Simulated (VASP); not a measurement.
# Fe (P6/mmm) in VASP: further runs

The runs below take Fe through single point, with revPBE.

All numbers are computed with VASP 6.6.1; they aren't measurements. Logs are shortened: lines on timing, memory, paths and dates and some standing lists are left out, and cuts for length are marked.

### 1 The cell of the first run

It takes space group P6/mmm (No. 191, hexagonal). The conventional cell has a = 4.165 Å, b = 4.165 Å, c = 2.377 Å, α = 90.00°, β = 90.00°, γ = 120.00°. Within 3.1 Å of Fe (site symmetry 6/mmm) lie 14 Fe at 2.38 to 2.68 Å. Within 3.1 Å of Fe (site symmetry -6m2) lie 11 Fe at 2.38 to 2.68 Å.

This isn't the form of Fe at room conditions, which is bcc.

### 2 Single point, revPBE, collinear spin, ferromagnetic start (11.91 Å³/atom)

INCAR reads:

```
PREC = Accurate
ENCUT = 690
EDIFF = 1E-6
ISMEAR = -1
SIGMA = 0.05
LREAL = False
LASPH = True
NELM = 200
ALGO = Normal
ISIF = 2
LWAVE = False
LCHARG = True
ISPIN = 2
MAGMOM = 2.648 2.584 2.584
LORBIT = 11
LMAXMIX = 4
GGA = RE
LELF = True
LVHAR = True
NBANDS = 35
GGA_COMPAT = False
```

KPOINTS reads:

```
regular mesh
0
Gamma
  10 10 15
```

POSCAR reads:

```
Fe
1.0
    4.1652275089      0.0000000000      0.0000000000
   -2.0826137545      3.6071928353      0.0000000000
    0.0000000000      0.0000000000      2.3771816347
Fe
3
Direct
    0.0000000000      1.0000000000      0.0000000000
    0.3333333333      0.6666666667      0.5000000000
    0.6666666667      0.3333333333      0.5000000000
```

Potentials or basis: VASP PAW PBE potentials, release 64 (Fe_sv).

Started as:

```bash
> cat potpaw_PBE.64/Fe_sv/POTCAR > POTCAR
> mpirun -np 1 vasp_std > vasp.out
```

OUTCAR:

```text
PREC = Accurate
   ENCUT = 690
   EDIFF = 1E-6
   ISMEAR = -1
   LREAL = False
   LASPH = True
   NELM = 200
   ISIF = 2
   ISPIN = 2
   LORBIT = 11
   GGA = RE

 ion  position               nearest neighbor table
   1  0.000  0.000  0.000-
   2  0.333  0.667  0.500-   3 2.40   3 2.40   3 2.40
   3  0.667  0.333  0.500-   2 2.40   2 2.40   2 2.40

  LATTYP: Found a hexagonal cell.
 ALAT       =     4.1652275089
 C/A-ratio  =     0.5707207180

  Lattice vectors:

 A1 = (   4.1652275089,   0.0000000000,   0.0000000000)
 A2 = (  -2.0826137545,   3.6071928353,   0.0000000000)
 A3 = (   0.0000000000,   0.0000000000,   2.3771816347)

Analysis of symmetry for initial positions (statically):
=====================================================================
 Subroutine PRICEL returns:
 Original cell was already a primitive cell.

 Routine SETGRP: Setting up the symmetry group for a
 hexagonal supercell.

 Subroutine GETGRP returns: Found 24 space group operations
 (whereof 24 operations were pure point group operations)
 out of a pool of 24 trial point group operations.

The static configuration has the point symmetry D_6h.

Analysis of symmetry for dynamics (positions and initial velocities):
=====================================================================
 Subroutine PRICEL returns:
 Original cell was already a primitive cell.

 Routine SETGRP: Setting up the symmetry group for a
 hexagonal supercell.

 Subroutine GETGRP returns: Found 24 space group operations
 (whereof 24 operations were pure point group operations)
 out of a pool of 24 trial point group operations.

The dynamic configuration has the point symmetry D_6h.

Analysis of structural, dynamic, and magnetic symmetry:
=====================================================================
 Subroutine PRICEL returns:
 Original cell was already a primitive cell.

 Routine SETGRP: Setting up the symmetry group for a
 hexagonal supercell.

 Subroutine GETGRP returns: Found 24 space group operations
 (whereof 24 operations were pure point group operations)
 out of a pool of 24 trial point group operations.

The overall configuration has the point symmetry D_6h.

 Subroutine INISYM returns: Found 24 space group operations
 (whereof 24 operations are pure point group operations),
 and found     1 'primitive' translations

----------------------------------------------------------------------------------------

                                     Primitive cell

  volume of cell :      35.7166

  direct lattice vectors                    reciprocal lattice vectors
     4.165227509  0.000000000  0.000000000     0.240082924  0.138611941  0.000000000
    -2.082613755  3.607192835  0.000000000     0.000000000  0.277223882  0.000000000
     0.000000000  0.000000000  2.377181635     0.000000000  0.000000000  0.420666215

  length of vectors
     4.165227509  4.165227509  2.377181635     0.277223882  0.277223882  0.420666215

  position of ions in fractional coordinates (direct lattice)
     0.000000000  0.000000000  0.000000000
     0.333333333  0.666666667  0.500000000
     0.666666667  0.333333333  0.500000000

  ion indices of the primitive-cell ions
   primitive index   ion index
                 1           1
                 2           2
                 3           3

----------------------------------------------------------------------------------------

 KPOINTS: regular mesh

Automatic generation of k-mesh.
 Grid dimensions read from file:
 generate k-points for:   10   10   15

 Generating k-lattice:

  Cartesian coordinates                     Fractional coordinates (reciprocal lattice)
     0.024008292  0.013861194  0.000000000     0.100000000  0.000000000  0.000000000
     0.000000000  0.027722388  0.000000000     0.000000000  0.100000000  0.000000000
     0.000000000  0.000000000  0.028044414     0.000000000  0.000000000  0.066666667

  Length of vectors
     0.027722388  0.027722388  0.028044414

  Shift w.r.t. Gamma in fractional coordinates (k-lattice)
     0.000000000  0.000000000  0.000000000

 Subroutine IBZKPT returns following result:
 ===========================================

 Found    112 irreducible k-points:

 Following reciprocal coordinates:
            Coordinates               Weight
  0.000000  0.000000  0.000000      1.000000
  0.100000  0.000000  0.000000      6.000000
  0.200000  0.000000  0.000000      6.000000
  0.300000  0.000000  0.000000      6.000000
  0.400000  0.000000  0.000000      6.000000
  0.500000  0.000000  0.000000      3.000000
[... 16 lines left out ...]
  0.300000  0.100000  0.066667     24.000000
  0.400000  0.100000  0.066667     24.000000
 [... further k-points ...]
   k-points           NKPTS =    112   k-points in BZ     NKDIM =    112   number of bands    NBANDS=     35
   number of dos      NEDOS =    301   number of ions     NIONS =      3
   total plane-waves  NPLWV =  25920
   dimension x,y,z NGX =    36 NGY =   36 NGZ =   20
   dimension x,y,z NGXF=    72 NGYF=   72 NGZF=   40
   ions per type =               3
   NGX,Y,Z   is equivalent  to a cutoff of  14.37, 14.37, 13.99 a.u.
   NGXF,Y,Z  is equivalent  to a cutoff of  28.74, 28.74, 27.97 a.u.
 SYSTEM =  unknown system
   PREC   = accura    normal or accurate (medium, high low for compatibility)
   ISTART =      0    job   : 0-new  1-cont  2-samecut
   ICHARG =      2    charge: 1-file 2-atom 10-const
   ISPIN  =      2    spin polarized calculation?
   LNONCOLLINEAR =      F non collinear calculations
   LSORBIT =      F    spin-orbit coupling
   LASPH  =      T    aspherical Exc in radial PAW
   ENCUT  =  690.0 eV  50.71 Ry    7.12 a.u.   8.92  8.92  5.09*2*pi/ulx,y,z
   NELM   =    200;   NELMIN=  2; NELMDL= -5     # of ELM steps
   EDIFF  = 0.1E-05   stopping-criterion for ELM
   LREAL  =      F    real-space projection
   EDIFFG = 0.1E-04   stopping-criterion for IOM
   NSW    =      0    number of steps for IOM
   IBRION =     -1    ionic relax: 0-MD 1-quasi-New 2-CG
   NFREE  =      0    steps in history (QN), initial steepest desc. (CG)
   ISIF   =      2    stress and relaxation
   ISYM   =      2    0-nonsym 1-usesym 2-fastsym
   POTIM  = 0.5000    time-step for ionic-motion
   TEBEG  =    0.0;   TEEND  =   0.0 temperature during run
   PSTRESS=    0.0 pullay stress
   NELECT =      48.0000    total number of electrons
   NUPDOWN=      -1.0000    fix difference up-down
   EMIN   =  10.00;   EMAX   =-10.00  energy-range for DOS
   EFERMI =   0.00;   METHOD = LEGACY
   ISMEAR =    -1;   SIGMA  =   0.05  broadening in eV -4-tet -1-fermi 0-gaus
   EFERMI_NEDOS =   21; number of points for ismear=-14 and -15
   IALGO  =     38    algorithm
   IMIX   =      4    mixing-type and parameters
     AMIX     =   0.40;   BMIX     =  1.00
     AMIX_MAG =   1.60;   BMIX_MAG =  1.00
  volume/ion in A,a.u.               =      11.91        80.34
  Fermi-wavevector in a.u.,A,eV,Ry     =   1.806613  3.414003 44.407374  3.263850
  Thomas-Fermi vector in A             =   2.866068
   LORBIT       =     11    0 simple, 1 ext, 2 COOP (PROOUT), +10 PAW based schemes
   GGA     = RE    functional components
   LHFCALC =     F    Hartree Fock is set to
   AEXX    =    0.0000 exact exchange contribution
   IVDW    =     0    specifies the selected vdW correction
   LEPSILON=     F    determine dielectric tensor
   LRPA    =     F    only Hartree local field effects (RPA)
 spin polarized calculation
  energy-cutoff  :      690.00
  volume of cell :       35.72
 maximum number of plane-waves:      1484
 NGX is ok and might be reduce to    36
   NGX = 17   NGY = 17   NGZ = 11

 number of electron      47.9999979 magnetization       7.4651496

 Free energy of the ion-electron system (eV)
  ---------------------------------------------------
  ext. energy  EPLUGINS =         0.00000000
  ---------------------------------------------------
  free energy    TOTEN  =       -23.33456258 eV

  energy without entropy =      -23.30793388  energy(sigma->0) =      -23.32124823

 E-fermi :  11.7433     XC(G=0): -13.3065

 val. band max:       11.7400648931   @ k =   0.4000   0.2000   0.4667
 cond. band min:      11.7441381947   @ k =   0.1000   0.1000   0.0000
 fundamental gap:      0.0040733016
 Fermi energy:        11.7433001450

 spin component 1

 k-point     1 :       0.0000    0.0000    0.0000
  band No.  band energies     occupation
      1     -76.7301      1.00000
      2     -76.6590      1.00000
      3     -76.6012      1.00000
      4     -42.7503      1.00000
      5     -42.7503      1.00000
      6     -42.7445      1.00000
[... 27 lines left out ...]
     34      19.8187      0.00000
     35      29.3801      0.00000

 k-point     2 :       0.1000    0.0000    0.0000
  band No.  band energies     occupation
      1     -76.7293      1.00000
      2     -76.6584      1.00000
      3     -76.6026      1.00000
      4     -42.7771      1.00000
      5     -42.7722      1.00000
      6     -42.7168      1.00000
[... 27 lines left out ...]
     34      20.7104      0.00000
     35      29.5656      0.00000

 k-point     3 :       0.2000    0.0000    0.0000
  band No.  band energies     occupation
      1     -76.7273      1.00000
      2     -76.6563      1.00000
      3     -76.6068      1.00000
      4     -42.8033      1.00000
      5     -42.7818      1.00000
      6     -42.6882      1.00000
[... 27 lines left out ...]
     34      22.8324      0.00000
     35      30.1093      0.00000
[... 723 lines left out ...]
 k-point    23 :       0.3000    0.1000    0.0667
  band No.  band energies     occupation
      1     -76.7214      1.00000
      2     -76.6475      1.00000
      3     -76.6151      1.00000
      4     -42.8214      1.00000
      5     -42.7681      1.00000
      6     -42.6728      1.00000
[... 27 lines left out ...]
     34      26.6306      0.00000
     35      28.1487      0.00000

 k-point    24 :       0.4000    0.1000    0.0667
  band No.  band energies     occupation
      1     -76.7203      1.00000
      2     -76.6430      1.00000
      3     -76.6208      1.00000
      4     -42.8293      1.00000
      5     -42.7395      1.00000
      6     -42.6961      1.00000
[... 27 lines left out ...]
     34      26.9597      0.00000
     35      28.5957      0.00000

 [... further k-points ...]

 spin component 2

 k-point     1 :       0.0000    0.0000    0.0000
  band No.  band energies     occupation
      1     -73.7674      1.00000
      2     -73.6897      1.00000
      3     -73.6549      1.00000
      4     -39.8901      1.00000
      5     -39.8901      1.00000
      6     -39.7536      1.00000
[... 27 lines left out ...]
     34      20.8310      0.00000
     35      29.8993      0.00000

 k-point     2 :       0.1000    0.0000    0.0000
  band No.  band energies     occupation
      1     -73.7654      1.00000
      2     -73.6912      1.00000
      3     -73.6553      1.00000
      4     -39.8990      1.00000
      5     -39.8921      1.00000
      6     -39.7423      1.00000
[... 27 lines left out ...]
     34      21.6375      0.00000
     35      30.0990      0.00000

 k-point     3 :       0.2000    0.0000    0.0000
  band No.  band energies     occupation
      1     -73.7599      1.00000
      2     -73.6957      1.00000
      3     -73.6565      1.00000
      4     -39.9181      1.00000
      5     -39.8906      1.00000
      6     -39.7159      1.00000
[... 27 lines left out ...]
     34      23.6022      0.00000
     35      30.6802      0.00000
[... 723 lines left out ...]
 k-point    23 :       0.3000    0.1000    0.0667
  band No.  band energies     occupation
      1     -73.7434      1.00000
      2     -73.7050      1.00000
      3     -73.6566      1.00000
      4     -39.9363      1.00000
      5     -39.8647      1.00000
      6     -39.6933      1.00000
[... 27 lines left out ...]
     34      27.1918      0.00000
     35      28.7174      0.00000

 k-point    24 :       0.4000    0.1000    0.0667
  band No.  band energies     occupation
      1     -73.7355      1.00000
      2     -73.7121      1.00000
      3     -73.6575      1.00000
      4     -39.9440      1.00000
      5     -39.8355      1.00000
      6     -39.7390      1.00000
[... 27 lines left out ...]
     34      27.6280      0.00000
     35      28.9858      0.00000

 [... further k-points ...]

------------------------ aborting loop because EDIFF is reached ----------------------------------------

  FORCE on cell =-STRESS in cart. coord.  units (eV):
  Direction    XX          YY          ZZ          XY          YZ          ZX
  --------------------------------------------------------------------------------------
  -------------------------------------------------------------------------------------
  Total        0.9625523      0.9625523      0.6976411     -0.0000000      0.0000000      0.0000000
  in kB       43.1781946     43.1781946     31.2948006     -0.0000000      0.0000000      0.0000000
  external PRESSURE =      39.2170633 kB  Pullay stress =       0.0000000 kB

 VOLUME and BASIS-vectors are now :
 -----------------------------------------------------------------------------
  energy-cutoff  :      690.00
  volume of cell :       35.72
      direct lattice vectors                 reciprocal lattice vectors
     4.165227509  0.000000000  0.000000000     0.240082924  0.138611941  0.000000000
    -2.082613755  3.607192835  0.000000000     0.000000000  0.277223882  0.000000000
     0.000000000  0.000000000  2.377181635     0.000000000  0.000000000  0.420666215

 POSITION                                       TOTAL-FORCE (eV/Angst)
 -----------------------------------------------------------------------------------
      0.00000      0.00000      0.00000         0.000000     -0.000000     -0.000000
     -0.00000      2.40480      1.18859         0.000000     -0.000000     -0.000000
      2.08261      1.20240      1.18859        -0.000000      0.000000      0.000000
 -----------------------------------------------------------------------------------
    total drift:                                0.000000      0.000000     -0.000000

  FREE ENERGIE OF THE ION-ELECTRON SYSTEM (eV)
  ---------------------------------------------------
  free  energy   TOTEN  =       -23.3345625751 eV

  energy  without entropy=      -23.3079338786  energy(sigma->0) =      -23.32124823

 total charge

# of ion       s       p       d       tot
------------------------------------------
    1        2.176   6.032   5.506  13.714
    2        2.186   6.031   5.541  13.758
    3        2.186   6.031   5.541  13.758
--------------------------------------------------
tot          6.549  18.094  16.588  41.231

 magnetization (x)

# of ion       s       p       d       tot
------------------------------------------
    1        0.001  -0.007   2.554   2.548
    2        0.000  -0.002   2.425   2.423
    3        0.000  -0.002   2.425   2.423
--------------------------------------------------
tot          0.001  -0.011   7.404   7.393
```

It took 3.1 min on 1 thread of Intel Xeon Platinum 8488C (Sapphire Rapids), shared host; peak memory 0.38 GiB.

What came out:

```yaml
Free_energy: -23.3346 eV
Pressure: 3.9 GPa
Net_moment: 7.47 μB per cell
Site_moments: Fe +2.55, +2.42 (each value once) μB
Valence_electrons_inside_the_program's_atomic_spheres: Fe 13.71, 13.76 (each value once)
```

Levels at points of the mesh, in eV from the Fermi level:
Spin up:
```csv
k point,band 24,band 25,band 26,band 27,band 28,band 29,band 30,band 31,band 32,band 33
"(0.00, 0.00, 0.00)",-1.57,-1.56,-1.56,-0.55,-0.55,5.63,5.63,5.65,5.65,7.94
"(0.50, 0.00, 0.00)",-1.08,-0.85,-0.83,-0.81,-0.62,-0.41,-0.25,6.14,14.11,14.17
```
Spin down:
```csv
k point,band 16,band 17,band 18,band 19,band 20,band 21,band 22,band 23,band 24,band 25
"(0.00, 0.00, 0.00)",-1.75,-1.74,-1.74,-1.68,-0.99,0.20,0.20,1.40,1.40,1.41
"(0.50, 0.00, 0.00)",-1.76,-1.70,-1.34,-1.03,-0.83,-0.13,0.84,1.51,1.51,1.52
```

Caveat: the cell stands under pressure; the PAW data sets were made with another functional, which shifts forces and pressure a little.

### 3 Single point, revPBE (9.32 Å³/atom)

This run uses another cell than the first one, of 9.32 Å³/atom.

INCAR reads:

```
PREC = Accurate ; ENCUT = 690
EDIFF = 1E-6 ; ISMEAR = -1
SIGMA = 0.1 ; LREAL = F
LASPH = T ; NELM = 120
ALGO = Normal ; ISIF = 2
LWAVE = F ; LCHARG = T
GGA = RE ; LELF = T
LVHAR = T ; NBANDS = 31
GGA_COMPAT = F
```

KPOINTS reads:

```
Automatic mesh
0
Gamma
  11 11 14
```

POSCAR reads:

```
Fe
1.0
    3.7168795228      0.0000000000      0.0000000000
   -1.8584397614      3.2189120896      0.0000000000
    0.0000000000      0.0000000000      2.3361906625
Fe
3
Direct
    0.0000000000      0.0000000000      0.0000000000
    0.3333333333      0.6666666667      0.5000000000
    0.6666666667      0.3333333333      0.5000000000
```

Potentials or basis: VASP PAW PBE potentials, release 64 (Fe_sv).

Started as:

```bash
> cat potpaw_PBE.64/Fe_sv/POTCAR > POTCAR
> mpirun -np 1 vasp_std > vasp.out
```

Run time: 83 s. Hardware: 1 thread of Intel Xeon Platinum 8375C at 2.90GHz (Ice Lake), shared host; peak memory 0.24 GiB.

The run converged. Its results:

```
Free energy            : -22.6303 eV
Pressure               : 42.6 GPa
Band gap on the k mesh : zero (bands 24 and 25 overlap by 1.77 eV)
```

Stress tensor (GPa, compression positive):
```
44.13  0.00  0.00
 0.00 44.13  0.00
 0.00  0.00 39.43
```

Levels at points of the mesh, in eV from the Fermi level:
```
           k point  band 20  band 21  band 22  band 23  band 24  band 25  band 26  band 27  band 28  band 29
(0.00, 0.00, 0.00)    -2.08    -1.56    -1.56    -1.02    -1.02    -0.93    -0.93     1.14     1.14     8.64
(0.00, 0.00, 0.50)    -1.74    -1.55    -1.55     0.49     0.49     0.91     0.91     1.65     2.54     3.44
```

Caveat: the cell stands under pressure; the PAW data sets were made with another functional, which shifts forces and pressure a little; the run has no spin polarisation. Spin polarisation is off, so any magnetic state and its effect on volume and gap are missing.
